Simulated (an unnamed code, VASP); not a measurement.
# One calculation of Mo, two programs

```xyz
1
Lattice="-1.5566 1.5566 1.5566 1.5566 -1.5566 1.5566 1.5566 1.5566 -1.5566" Properties=species:S:1:pos:R:3 pbc="T T T"
Mo    0.0000    0.0000    0.0000
```

Alike in both runs: task single point; functional LDA; k mesh 14 × 14 × 14; occupations methfessel-paxton of order 1, width 0.6 eV; no spin polarisation.

|  | VASP | unnamed code |
| --- | --- | --- |
| version | VASP 6.6.1 | unnamed code |
| potentials or method | VASP PAW LDA potentials, release 64 (Mo_sv), cutoff 520 eV | plane waves (420 eV) with PAW, scalar-relativistic |
| valence electrons in the cell | 14 | 14 |

|  | VASP | unnamed code | unnamed code less VASP |
| --- | --- | --- | --- |
| pressure (GPa) | 0.9 | -0.3 | -1.21 |

LDA's correlation is that of Perdew and Zunger in VASP and of Perdew and Wang (1992) in the unnamed code.

How long it took:

|  | VASP | unnamed code |
| --- | --- | --- |
| wall time | not given | 0.73 s |
| run on | 1 core | 2 threads |
| processor | Intel Xeon Platinum 8259CL (Skylake/Cascade Lake) | Arm Neoverse V1 |
| launch command | `mpirun -np 1 vasp_std > vasp.out` | `dft run input.yaml --threads 2 --pin off --max-ram 5120MiB --backend cpu --events-out ev --progress --plain --runs-dir out` |

Each run was timed once on a host shared with other jobs, which can slow it. A run may also have computed things that aren't shown. The unnamed code was a development build.
